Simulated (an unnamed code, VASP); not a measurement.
Ru in VASP and in the unnamed code

File INCAR:

```
SYSTEM = Ru
  PREC = Accurate
  ENCUT = 520
  EDIFF = 1E-7
  ISMEAR = 0
  SIGMA = 0.1
  LREAL = .False.
  LASPH = .True.
  NELM = 100
  ALGO = Fast
  ISIF = 2
  LWAVE = .False.
  LCHARG = .False.
  GGA = PS
  NBANDS = 13
```

KPOINTS

```
Automatic mesh
0
Gamma
  18 18 18
  0 0 0
```

The input POSCAR:

```
Ru
1.0
    0.0000000000      1.9384396000      1.9384396000
    1.9384396000      0.0000000000      1.9384396000
    1.9384396000      1.9384396000      0.0000000000
Ru
1
Direct
    0.0000000000      0.0000000000      0.0000000000
```

Input for the unnamed code:

```yaml
crystal:
  lattice:
    - [0.0, 1.9384396, 1.9384396]
    - [1.9384396, 0.0, 1.9384396]
    - [1.9384396, 1.9384396, 0.0]
  atoms:
    - { symbol: Ru, position: [0.0, 0.0, 0.0] }
basis:
  ecutwfc: 420
kpoints:
  mp_grid: { grid: [18, 18, 18] }
hamiltonian:
  xc: pbesol
scf:
  occupations: { method: gaussian, width: 0.1 }
output:
  forces: true
  stress: true
  eigenvalues: true
```

Alike in both runs: task single point; functional PBEsol; k mesh 18 × 18 × 18; occupations gaussian, width 0.1 eV; no spin polarisation.

|  | VASP | unnamed code |
| --- | --- | --- |
| version | VASP 6.6.1 | unnamed code |
| potentials or method | VASP PAW PBE potentials, release 64 (Ru_pv) | scalar-relativistic, plane waves, PAW |
| plane-wave cutoff (eV) | 520 | 420 |
| valence electrons in the cell | 14 | 16 |

|  | VASP | unnamed code | unnamed code less VASP |
| --- | --- | --- | --- |
| gap on the k mesh at the Fermi level (eV) | none | none | - |
| pressure (GPa) | -23.8 | -23.7 | +0.13 |

VASP's potentials were made for PBE, not for PBEsol. A gap of «none» marks a metal or a gap that the smearing closes. The functional is the same, so the differences come from potentials, cutoffs and numerics. VASP's potentials hold 14 valence electrons a cell and the unnamed code's 16, so a difference there can come from the potentials and not from the codes.

How long it took:

|  | VASP | unnamed code |
| --- | --- | --- |
| wall time | not given | 4.9 s |
| run on | 1 core | 1 thread |
| processor | Intel Xeon 6975P-C (Granite Rapids) | not recorded |
| launch command | `mpirun -np 1 vasp_std > vasp.out` | `dft run input.yaml --threads 1 --pin off --max-ram 1331MiB --backend cpu --events-out ev --progress --plain --runs-dir out` |

Each run was timed once on a shared host, so it is rough. A run may also have computed things that aren't shown. The unnamed code was a development build. These times show the scale of the cost.
